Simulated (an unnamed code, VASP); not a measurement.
**C in VASP and in the unnamed code**

INCAR

```
SYSTEM = C
PREC = Accurate
ENCUT = 520
EDIFF = 1E-7
ISMEAR = 0
SIGMA = 0.05
LREAL = .False.
LASPH = .True.
NELM = 60
ALGO = Normal
ISIF = 2
LWAVE = .False.
LCHARG = .False.
NBANDS = 11
```

The input KPOINTS:

```
Automatic mesh
0
Gamma
  12 12 12
  0 0 0
```

The input POSCAR:

```
C
1.0
    0.0000000000      1.7376160000      1.8234542304
    1.7376160000      0.0000000000      1.8234542304
    1.7376160000      1.7376160000      0.0000000000
C
2
Direct
    0.5000000000      0.5000000000      0.5000000000
    0.7500000000      0.7500000000      0.7500000000
```

Input for the unnamed code:

```yaml
crystal:
  lattice:
    - [0.0, 1.737616, 1.8234542304]
    - [1.737616, 0.0, 1.8234542304]
    - [1.737616, 1.737616, 0.0]
  atoms:
    - { symbol: C, position: [0.5, 0.5, 0.5] }
    - { symbol: C, position: [0.75, 0.75, 0.75] }
basis:
  ecutwfc: 520.0
kpoints:
  mp_grid: { grid: [12, 12, 12] }
hamiltonian:
  xc: lda
  pseudopotentials: { kind: paw, paw: { folder: soft_1 } }
scf:
  occupations: { method: gaussian, width: 0.05 }
output:
  forces: true
  stress: true
  eigenvalues: true
```

Alike in both runs: task single point; functional LDA; k mesh 12 × 12 × 12; occupations gaussian, width 0.05 eV; no spin polarisation.

|  | VASP | unnamed code |
| --- | --- | --- |
| version | VASP 6.6.1 | unnamed code |
| potentials or method | VASP PAW LDA potentials, release 64 (C), cutoff 520 eV | scalar-relativistic, plane waves, PAW |
| valence electrons in the cell | 8 | 8 |

```tsv
	VASP	unnamed code	unnamed code less VASP
gap on the k mesh at the Fermi level (eV)	3.58	3.59	+0.008
least direct gap on the mesh (eV)	5.19	5.19	-0.002
pressure (GPa)	1.7	0.0	-1.69
traceless stress, the component that is largest in VASP (GPa)	-32.19	-32.24	-0.050
```

LDA's correlation is that of Perdew and Zunger in VASP and of Perdew and Wang (1992) in the unnamed code.

Run times:

- unnamed code: 1.2 s of wall time on 1 thread of an Arm Neoverse V2, started by `dft run input.yaml --threads 1 --pin off --max-ram 2048MiB --backend cpu --events-out ev --progress --plain --runs-dir out`.

Each run was timed once on a host shared with other jobs, which can slow it. A time includes anything else that the run computed. The unnamed code was a development build. These times show the scale of the cost.
